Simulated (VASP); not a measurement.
## Y2AlSi2: single point with LDA

Crystal: Y2AlSi2.

```
Y Al Si
1.0
     8.29688    0.00000    0.00000
     0.00000    5.88771    0.00000
     0.00000    0.00000    8.87356
Y Al Si
8 4 8
Direct
  0.22674 0.07463 0.31974
  0.92337 0.60412 0.24210
  0.63532 0.99958 0.28871
  0.44864 0.52464 0.24851
  0.44423 0.60212 0.75855
  0.23098 0.99713 0.76852
  0.98223 0.57409 0.75915
  0.79676 0.18073 0.76539
  0.97626 0.07891 0.06451
  0.42204 0.91112 0.03170
  0.21448 0.59021 0.45311
  0.70514 0.60662 0.50821
  0.34505 0.27527 0.99386
  0.98126 0.39452 0.51106
  0.77976 0.28503 0.06092
  0.47863 0.25849 0.56850
  0.44109 0.89953 0.51128
  0.14885 0.71481 0.98821
  0.04909 0.88610 0.54687
  0.75221 0.74503 0.01608
```

| Property | Result |
| --- | --- |
| Program | VASP 6.6.1 |
| Task | single point |
| Functional | LDA |
| Potentials or basis | VASP PAW LDA potentials, release 64 (Y_sv, Al, Si) |
| Cutoff | 520 eV |
| k mesh | 2 × 2 × 1 |
| Occupations | fermi-dirac, width 0.36 eV |
| Spin | no spin polarisation |

```
Pressure               : 5.4 GPa
Largest force          : 6.533 eV/Å
Band gap on the k mesh : zero (bands 66 and 67 overlap by 0.06 eV)
```

Forces on the atoms (eV/Å):
```
Y   -0.825  0.655 -1.068
Y    1.759 -0.171  0.208
Y    2.082  1.455 -0.350
Y    1.578  0.215 -0.959
Y    0.937 -0.916  1.242
Y    0.496  3.019 -0.911
Y   -0.575  1.453  2.860
Y   -1.560 -2.404 -1.615
Al   4.371 -3.373 -0.310
Al   0.870 -1.428  0.362
Al   0.731 -0.070  1.210
Al  -0.128 -0.371  0.412
Si  -0.642  1.959  0.209
Si  -1.040 -3.078 -1.228
Si  -5.143  4.027 -0.125
Si   0.201  0.952 -1.034
Si  -0.020 -2.412  1.111
Si   1.067 -0.304  2.506
Si  -2.701  0.506 -1.257
Si  -1.459  0.287 -1.262
```

Stress tensor (GPa, compression positive):
```
 2.96 -0.18  1.57
-0.18  8.19  0.20
 1.57  0.20  5.11
```

Levels at points of the mesh, in eV from the Fermi level:
```csv
k point,band 63,band 64,band 65,band 66,band 67,band 68,band 69,band 70
"(0.00, 0.00, 0.00)",-0.73,-0.38,-0.22,-0.14,0.23,0.43,0.71,1.00
"(0.50, 0.00, 0.00)",-0.78,-0.69,-0.31,-0.07,0.15,0.29,0.52,0.56
"(0.00, 0.50, 0.00)",-0.60,-0.37,-0.33,-0.27,-0.13,0.10,0.23,0.47
"(0.50, 0.50, 0.00)",-0.54,-0.40,-0.24,-0.17,0.15,0.26,0.36,0.41
```

It took 6.9 min on 1 thread of Intel(R) Xeon(R) 6975P-C (Granite Rapids) (shared host), peak memory 0.42 GiB.

Caveat: the k points lie up to 0.71 Å⁻¹ apart; the atoms stand as in a frame of molecular dynamics; so wide a smearing shifts energies and pressures; forces of over 1 eV/Å act on the atoms, so gaps and moduli don't describe the material at rest.
